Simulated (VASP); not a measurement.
# HfSiO4 (P-6m2) in VASP: relaxation of cell and atoms with PBE

Aim: the relaxation of cell and atoms of HfSiO4 with PBE.

Everything below comes from runs of VASP 6.6.1. Logs are shortened: lines on timing, memory, paths and dates and some standing lists are left out, and cuts for length are marked.

## 1. The cell of the first run

It takes space group P-6m2 (No. 187, hexagonal). Conventional cell: a = 5.447 Å, b = 5.447 Å, c = 2.627 Å, α = 90.00°, β = 90.00°, γ = 120.00°. Within 3.5 Å of Hf (site symmetry -6m2) lie 2 Hf at 2.63 Å and 15 O at 3.04 to 3.14 Å and 3 Si at 3.14 Å. Within 2.5 Å of Si (site symmetry -6m2) lie 6 O at 1.85 Å. O (site symmetry -6m2) has 8 O at 2.26 to 2.63 Å within 3.0 Å. O (site symmetry mm2) has 2 Si at 1.85 Å and 4 O at 2.26 Å within 2.5 Å.

The cell was generated, and may not be a known phase.

## 2. Relaxation of cell and atoms, PBE

INCAR

```
SYSTEM = HfSiO4
  ALGO = Fast
  EDIFF = 1E-7
  EDIFFG = -0.01
  ENCUT = 600
  GGA = PE
  IBRION = 2
  ISIF = 3
  ISMEAR = 0
  LASPH = .TRUE.
  LCHARG = .FALSE.
  LREAL = .FALSE.
  LWAVE = .FALSE.
  NELM = 60
  NSW = 100
  PREC = Accurate
  SIGMA = 0.1
```

KPOINTS

```
k-points
0
G
  12 12 14
  0 0 0
```

POSCAR

```
HfSiO4
1.0
    5.4465557057      0.0000000000      0.0000000000
   -2.7232778529      4.7168556043      0.0000000000
    0.0000000000      0.0000000000      2.6265130260
Hf Si O
1 1 4
Direct
    0.0000000000      0.0000000000      0.0000000000
    0.3333333333      0.6666666667      0.0000000000
    0.6666666667      0.3333333333      0.0000000000
    0.0572094935      0.5286047468      0.5000000000
    0.4713952532      0.5286047468      0.5000000000
    0.4713952532      0.9427905065      0.5000000000
```

Potentials or basis: VASP PAW PBE potentials, release 64 (Hf_pv, Si, O).

Run with:

```sh
$ cat potpaw_PBE.64/Hf_pv/POTCAR potpaw_PBE.64/Si/POTCAR potpaw_PBE.64/O/POTCAR > POTCAR
$ mpirun -np 1 vasp_std > vasp.out
```

OUTCAR:

```text
SYSTEM = HfSiO4
   EDIFF = 1E-7
   EDIFFG = -0.01
   ENCUT = 600
   GGA = PE
   IBRION = 2
   ISIF = 3
   ISMEAR = 0
   LASPH = .TRUE.
   LREAL = .FALSE.
   NELM = 60
   NSW = 100
   PREC = Accurate

 ion  position               nearest neighbor table
   1  0.000  0.000  0.000-   2 3.14   2 3.14   2 3.14
   2  0.333  0.667  0.000-   4 1.85   4 1.85   5 1.85   5 1.85   6 1.85   6 1.85   1 3.14   1 3.14
                             1 3.14
   3  0.667  0.333  0.000-
   4  0.057  0.529  0.500-   2 1.85   2 1.85
   5  0.471  0.529  0.500-   2 1.85   2 1.85
   6  0.471  0.943  0.500-   2 1.85   2 1.85

  LATTYP: Found a hexagonal cell.
 ALAT       =     5.4465557057
 C/A-ratio  =     0.4822337580

  Lattice vectors:

 A1 = (   5.4465557057,   0.0000000000,   0.0000000000)
 A2 = (  -2.7232778529,   4.7168556043,   0.0000000000)
 A3 = (   0.0000000000,   0.0000000000,   2.6265130260)

Analysis of symmetry for initial positions (statically):
=====================================================================
 Subroutine PRICEL returns:
 Original cell was already a primitive cell.

 Routine SETGRP: Setting up the symmetry group for a
 hexagonal supercell.

 Subroutine GETGRP returns: Found 12 space group operations
 (whereof 12 operations were pure point group operations)
 out of a pool of 24 trial point group operations.

The static configuration has the point symmetry D_3h.

Analysis of symmetry for dynamics (positions and initial velocities):
=====================================================================
 Subroutine PRICEL returns:
 Original cell was already a primitive cell.

 Routine SETGRP: Setting up the symmetry group for a
 hexagonal supercell.

 Subroutine GETGRP returns: Found 12 space group operations
 (whereof 12 operations were pure point group operations)
 out of a pool of 24 trial point group operations.

The dynamic configuration has the point symmetry D_3h.

 Subroutine INISYM returns: Found 12 space group operations
 (whereof 12 operations are pure point group operations),
 and found     1 'primitive' translations

----------------------------------------------------------------------------------------

                                     Primitive cell

  volume of cell :      67.4767

  direct lattice vectors                    reciprocal lattice vectors
     5.446555706  0.000000000  0.000000000     0.183602272  0.106002821  0.000000000
    -2.723277853  4.716855604  0.000000000     0.000000000  0.212005642  0.000000000
     0.000000000  0.000000000  2.626513026     0.000000000  0.000000000  0.380732930

  length of vectors
     5.446555706  5.446555706  2.626513026     0.212005642  0.212005642  0.380732930

  position of ions in fractional coordinates (direct lattice)
     0.000000000  0.000000000  0.000000000
     0.333333333  0.666666667  0.000000000
     0.666666667  0.333333333  0.000000000
     0.057209493  0.528604747  0.500000000
     0.471395253  0.528604747  0.500000000
     0.471395253  0.942790507  0.500000000

  ion indices of the primitive-cell ions
   primitive index   ion index
                 1           1
                 2           2
                 3           3
                 4           4
                 5           5
                 6           6

----------------------------------------------------------------------------------------

 KPOINTS: k-points

Automatic generation of k-mesh.
 Grid dimensions read from file:
 generate k-points for:   12   12   14

 Generating k-lattice:

  Cartesian coordinates                     Fractional coordinates (reciprocal lattice)
     0.015300189  0.008833568  0.000000000     0.083333333  0.000000000  0.000000000
     0.000000000  0.017667137  0.000000000     0.000000000  0.083333333  0.000000000
     0.000000000  0.000000000  0.027195209     0.000000000  0.000000000  0.071428571

  Length of vectors
     0.017667137  0.017667137  0.027195209

  Shift w.r.t. Gamma in fractional coordinates (k-lattice)
     0.000000000  0.000000000  0.000000000

 Subroutine IBZKPT returns following result:
 ===========================================

 Found    152 irreducible k-points:

 Following reciprocal coordinates:
            Coordinates               Weight
  0.000000  0.000000  0.000000      1.000000
  0.083333  0.000000  0.000000      6.000000
  0.166667 -0.000000  0.000000      6.000000
  0.250000  0.000000  0.000000      6.000000
  0.333333  0.000000  0.000000      6.000000
  0.416667  0.000000  0.000000      6.000000
[... 16 lines left out ...]
  0.250000  0.000000  0.071429     12.000000
  0.333333  0.000000  0.071429     12.000000
 [... further k-points ...]
   k-points           NKPTS =    152   k-points in BZ     NKDIM =    152   number of bands    NBANDS=     23
   number of dos      NEDOS =    301   number of ions     NIONS =      6
   total plane-waves  NPLWV =  55296
   dimension x,y,z NGX =    48 NGY =   48 NGZ =   24
   dimension x,y,z NGXF=    96 NGYF=   96 NGZF=   48
   ions per type =               1   1   4
   NGX,Y,Z   is equivalent  to a cutoff of  14.65, 14.65, 15.19 a.u.
   NGXF,Y,Z  is equivalent  to a cutoff of  29.30, 29.30, 30.38 a.u.
 SYSTEM =  HfSiO4
   PREC   = accura    normal or accurate (medium, high low for compatibility)
   ISTART =      0    job   : 0-new  1-cont  2-samecut
   ICHARG =      2    charge: 1-file 2-atom 10-const
   ISPIN  =      1    spin polarized calculation?
   LNONCOLLINEAR =      F non collinear calculations
   LSORBIT =      F    spin-orbit coupling
   LASPH  =      T    aspherical Exc in radial PAW
   ENCUT  =  600.0 eV  44.10 Ry    6.64 a.u.  10.88 10.88  5.25*2*pi/ulx,y,z
   NELM   =     60;   NELMIN=  2; NELMDL= -5     # of ELM steps
   EDIFF  = 0.1E-06   stopping-criterion for ELM
   LREAL  =      F    real-space projection
   EDIFFG = -.1E-01   stopping-criterion for IOM
   NSW    =    100    number of steps for IOM
   IBRION =      2    ionic relax: 0-MD 1-quasi-New 2-CG
   NFREE  =      1    steps in history (QN), initial steepest desc. (CG)
   ISIF   =      3    stress and relaxation
   ISYM   =      2    0-nonsym 1-usesym 2-fastsym
   POTIM  = 0.5000    time-step for ionic-motion
   TEBEG  =    0.0;   TEEND  =   0.0 temperature during run
   PSTRESS=    0.0 pullay stress
   NELECT =      38.0000    total number of electrons
   NUPDOWN=      -1.0000    fix difference up-down
   EMIN   =  10.00;   EMAX   =-10.00  energy-range for DOS
   EFERMI =   0.00;   METHOD = LEGACY
   ISMEAR =     0;   SIGMA  =   0.10  broadening in eV -4-tet -1-fermi 0-gaus
   EFERMI_NEDOS =   21; number of points for ismear=-14 and -15
   IALGO  =     68    algorithm
   IMIX   =      4    mixing-type and parameters
     AMIX     =   0.40;   BMIX     =  1.00
     AMIX_MAG =   1.60;   BMIX_MAG =  1.00
  volume/ion in A,a.u.               =      11.25        75.89
  Fermi-wavevector in a.u.,A,eV,Ry     =   1.351921  2.554760 24.867240  1.827691
  Thomas-Fermi vector in A             =   2.479303
   LORBIT       =      0    0 simple, 1 ext, 2 COOP (PROOUT), +10 PAW based schemes
   GGA     = PE    functional components
   LHFCALC =     F    Hartree Fock is set to
   AEXX    =    0.0000 exact exchange contribution
   IVDW    =     0    specifies the selected vdW correction
   LEPSILON=     F    determine dielectric tensor
   LRPA    =     F    only Hartree local field effects (RPA)
 conjugate gradient relaxation of ions
 non-spin polarized calculation
 RMM-DIIS sequential band-by-band and
 Gauss-broadening in eV      SIGMA  =   0.10
  energy-cutoff  :      600.00
  volume of cell :       67.48
 maximum number of plane-waves:      2278
 NGX is ok and might be reduce to    48
   NGX = 21   NGY = 21   NGZ = 11

--------------------------------------- Ionic step        1  -------------------------------------------

 number of electron      38.0000004 magnetization

 Free energy of the ion-electron system (eV)
  ---------------------------------------------------
  ext. energy  EPLUGINS =         0.00000000
  ---------------------------------------------------
  free energy    TOTEN  =       -36.16012821 eV

  energy without entropy =      -36.13193738  energy(sigma->0) =      -36.14603279

------------------------ aborting loop because EDIFF is reached ----------------------------------------

  FORCE on cell =-STRESS in cart. coord.  units (eV):
  Direction    XX          YY          ZZ          XY          YZ          ZX
  --------------------------------------------------------------------------------------
  -------------------------------------------------------------------------------------
  Total       -0.0775590     -0.0775590     -0.4956981      0.0000000      0.0000000     -0.0000000
  in kB       -1.8415718     -1.8415718    -11.7699258      0.0000000      0.0000000     -0.0000000
  external PRESSURE =      -5.1510232 kB  Pullay stress =       0.0000000 kB
[... 65 lines left out ...]
  energy  without entropy=      -36.1334008428  energy(sigma->0) =      -36.14701631

--------------------------------------- Ionic step        3  -------------------------------------------

 number of electron      38.0000004 magnetization

 Free energy of the ion-electron system (eV)
  ---------------------------------------------------
  ext. energy  EPLUGINS =         0.00000000
  ---------------------------------------------------
  free energy    TOTEN  =       -36.16082192 eV

  energy without entropy =      -36.13327048  energy(sigma->0) =      -36.14704620

 E-fermi :   5.4486     XC(G=0): -11.2801

 val. band max:        5.4428429938   @ k =   0.2500   0.0000   0.0000
 cond. band min:       5.4494794881   @ k =   0.1667   0.1667   0.1429
 fundamental gap:      0.0066364943
 Fermi energy:         5.4485595880

 k-point     1 :       0.0000    0.0000    0.0000
  band No.  band energies     occupation
      1     -26.9319      2.00000
      2     -26.9319      2.00000
      3     -25.3620      2.00000
      4     -16.5369      2.00000
      5     -13.5605      2.00000
      6     -13.5605      2.00000
[... 613 lines left out ...]
     22       7.0573      0.00000
     23       7.2240      0.00000

 [... further k-points ...]

------------------------ aborting loop because EDIFF is reached ----------------------------------------

  FORCE on cell =-STRESS in cart. coord.  units (eV):
  Direction    XX          YY          ZZ          XY          YZ          ZX
  --------------------------------------------------------------------------------------
  -------------------------------------------------------------------------------------
  Total        0.0247789      0.0247789     -0.0100538     -0.0000000     -0.0000000      0.0000000
  in kB        0.5903788      0.5903788     -0.2395409     -0.0000000     -0.0000000      0.0000000
  external PRESSURE =       0.3137389 kB  Pullay stress =       0.0000000 kB
[... 21 lines left out ...]
  FREE ENERGIE OF THE ION-ELECTRON SYSTEM (eV)
  ---------------------------------------------------
  free  energy   TOTEN  =       -36.1608219164 eV

  energy  without entropy=      -36.1332704776  energy(sigma->0) =      -36.14704620

 reached required accuracy - stopping structural energy minimisation
```

Run time: 23 min. Hardware: 1 thread of Oxide Virtual Turin-like, shared host; peak memory 0.4 GiB.

What came out:

| Quantity | Value |
| --- | --- |
| Free energy | -36.1608 eV |
| Relaxed volume | 11.21 Å³/atom |
| Relaxed cell | a = 5.444 Å, b = 5.444 Å, c = 2.620 Å, α = 90.00°, β = 90.00°, γ = 120.00° |
| Space group after relaxing (to 0.1 Å) | P-6m2 (No. 187) |
| Energy gained by relaxing | 0.1 meV/atom |
| Ionic steps | 3 |
| Pressure after relaxing | 0.0 GPa |
| Band gap on the k mesh | zero (bands 19 and 20 overlap by 0.96 eV) |

Stress tensor (GPa, compression positive):
```
 0.06  0.00  0.00
 0.00  0.06  0.00
 0.00  0.00 -0.02
```

The path:
```
step  energy change (eV)  largest force (eV/Å)  pressure (GPa)  volume (Å³)
   1              0.0000                0.0200           -0.52        67.48
   2             -0.0005                0.0084            0.33        67.12
   3             -0.0007                0.0013            0.03        67.25
```

Final structure:
```
Hf Si O
1.0
     5.44433    0.00000    0.00000
    -2.72216    4.71493    0.00000
     0.00000    0.00000    2.61965
Hf Si O
1 1 4
Direct
  0.00000 0.00000 0.00000
  0.33333 0.66667 0.00000
  0.66667 0.33333 0.00000
  0.05708 0.52854 0.50000
  0.47146 0.52854 0.50000
  0.47146 0.94292 0.50000
```

Caveat: spin-orbit coupling is left out, which moves the levels of the heavy elements.
